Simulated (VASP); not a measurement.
Input of a VASP 6.6.1 run:

INCAR

```
SYSTEM = Si16F
ALGO = Normal ; EDIFF = 1E-6
ENCUT = 520 ; GGA = PS
GGA_COMPAT = .FALSE. ; ISIF = 2
ISMEAR = -1 ; ISPIN = 2
LASPH = .TRUE. ; LCHARG = .FALSE.
LORBIT = 11 ; LREAL = .FALSE.
LWAVE = .FALSE. ; MAGMOM = 0 0 0 0 0 0 0 0 0 0 0 0 0 0 0 0 1
NBANDS = 54 ; NELM = 200
PREC = Accurate ; SIGMA = 0.02
```

Contents of KPOINTS:

```
k-points
0
G
  2 2 2
  0 0 0
```

POSCAR

```
Si16F
1.0
    0.0000000000      5.4300000000      5.4300000000
    5.4300000000      0.0000000000      5.4300000000
    5.4300000000      5.4300000000      0.0000000000
Si F
16 1
Direct
    0.1020534070     -0.0042633517     -0.0143738490
    0.1748342541      0.1056261510      0.1340423573
   -0.0360405157      0.0516942910      0.4927440147
    0.1476058932      0.1146961326      0.6495027624
   -0.0691804788      0.5736187845      0.0222559853
    0.1400828729      0.6490883978      0.1574677716
   -0.0385267035      0.5413259669      0.5169981584
    0.0899815838      0.6447882136      0.6460589319
    0.5298066298     -0.0445395948      0.0086464088
    0.6966850829      0.1042725599      0.0575138122
    0.5248618785     -0.0178453039      0.4663351750
    0.5933425414      0.1188674033      0.6413904236
    0.5164456722      0.4664825046     -0.0184530387
    0.5885911602      0.6041896869      0.1286832413
    0.4512983425      0.4955893186      0.5103038674
    0.5920626151      0.6468876611      0.5997790055
    0.8623572744      0.3127992634      0.3725414365
```

Potentials or basis: VASP PAW PBE potentials, release 64 (Si, F).

Command:

```bash
$ cat potpaw_PBE.64/Si/POTCAR potpaw_PBE.64/F/POTCAR > POTCAR
$ mpirun -np 1 vasp_std > vasp.out
```

(1) Estimate the net moment.

(2) Predict the pressure.

(3) What does it give for the largest force?

Results:

(1) 0.00 μB per cell.

(2) 4.3 GPa.

(3) 3.689 eV/Å.

Caveat: the k points lie up to 0.50 Å⁻¹ apart; the atoms stand as in a frame of molecular dynamics; the PAW data sets were made with another functional, which shifts forces and pressure a little.

The PBEsol single point behind this (17 atoms in its input) took 12 min of wall time on one MPI rank of virtual AMD Turin. The host was shared, so the time is rough.
